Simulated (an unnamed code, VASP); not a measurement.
# Two plane-wave programs on La

The input POSCAR:

```
La
1.0
    3.7871652420      0.0000000000      0.0000000000
   -1.8935826210      3.2797813079      0.0000000000
    0.0000000000      0.0000000000     12.0620946415
La
4
Direct
    1.0000000000      0.0000000000      0.0000000000
    1.0000000000      0.0000000000      0.5000000000
    0.3333333333      0.6666666667      0.7500000000
    0.6666666667      0.3333333333      0.2500000000
```

INCAR.step1

```
SYSTEM = La
PREC = Accurate
ENCUT = 520
ISMEAR = 0
SIGMA = 0.1
LREAL = .FALSE.
LASPH = .TRUE.
NELM = 60
NBANDS = 30
GGA = PE
ALGO = Normal
EDIFF = 1E-4
LWAVE = .TRUE.
LCHARG = .FALSE.
```

INCAR.step2

```
SYSTEM = La
PREC = Accurate
ENCUT = 520
EDIFF = 1E-6
ISMEAR = 0
SIGMA = 0.1
LREAL = .FALSE.
LASPH = .TRUE.
NELM = 60
ALGO = Normal
ISIF = 2
LWAVE = .FALSE.
LCHARG = .FALSE.
METAGGA = R2SCAN
LMIXTAU = .TRUE.
NBANDS = 30
ISTART = 1
```

File KPOINTS:

```
Automatic mesh
0
G
  10 10 3
  0 0 0
```

Input for the unnamed code:

```yaml
crystal:
  lattice:
    - [3.787165242, 0.0, 0.0]
    - [-1.893582621, 3.2797813079, 0.0]
    - [0.0, 0.0, 12.0620946415]
  atoms:
    - { symbol: La, position: [1.0, 0.0, 0.0] }
    - { symbol: La, position: [1.0, 0.0, 0.5] }
    - { symbol: La, position: [0.3333333333, 0.6666666667, 0.75] }
    - { symbol: La, position: [0.6666666667, 0.3333333333, 0.25] }
hamiltonian:
  xc: r2scan
  pseudopotentials:
    kind: paw
    paw:
      La: "pseudopotentials/La.paw"
basis:
  ecutwfc: 500
  fft_grid_basis: typed
kpoints:
  mp_grid: { grid: [10, 10, 3], shift: [0, 0, 0] }
magnetization:
  spin_polarized: false
scf:
  occupations: { method: gaussian, width: 0.1 }
  lower_state_search: "off"
output:
  stress: true
```

Alike in both runs: task single point; functional r2SCAN; k mesh 10 × 10 × 3; occupations gaussian, width 0.1 eV; no spin polarisation.

```csv
,VASP,unnamed code
version,VASP 6.6.1,unnamed code
potentials or method,"VASP PAW PBE potentials, release 64 (La)","plane waves (500 eV) with PAW, scalar-relativistic"
plane-wave cutoff (eV),520,500
valence electrons in the cell,44,44
```

VASP gave:

| Quantity | Value |
| --- | --- |
| pressure (GPa) | 0.0 |
| traceless stress, the component that is largest in VASP (GPa) | -0.09 |

Which values does the unnamed code return?

Pressure (GPa): 0.0; traceless stress, the component that is largest in VASP (GPa): -0.10.

VASP's potentials were made for PBE, not for r2SCAN. The functional is the same, so the differences come from potentials, cutoffs and numerics.

Neither program's run includes spin-orbit coupling.

Time and hardware:

- unnamed code: 6.8 s of wall time on 2 threads of an Intel Xeon Platinum 8488C (Sapphire Rapids), started by `dft run input.yaml --threads 2 --pin off --max-ram 5120MiB --backend cpu --events-out ev --progress --plain --runs-dir out`.

Each time is that of a single run on a host shared with other jobs, which can slow it. A run may also have computed things that aren't shown. The unnamed code was a development build.
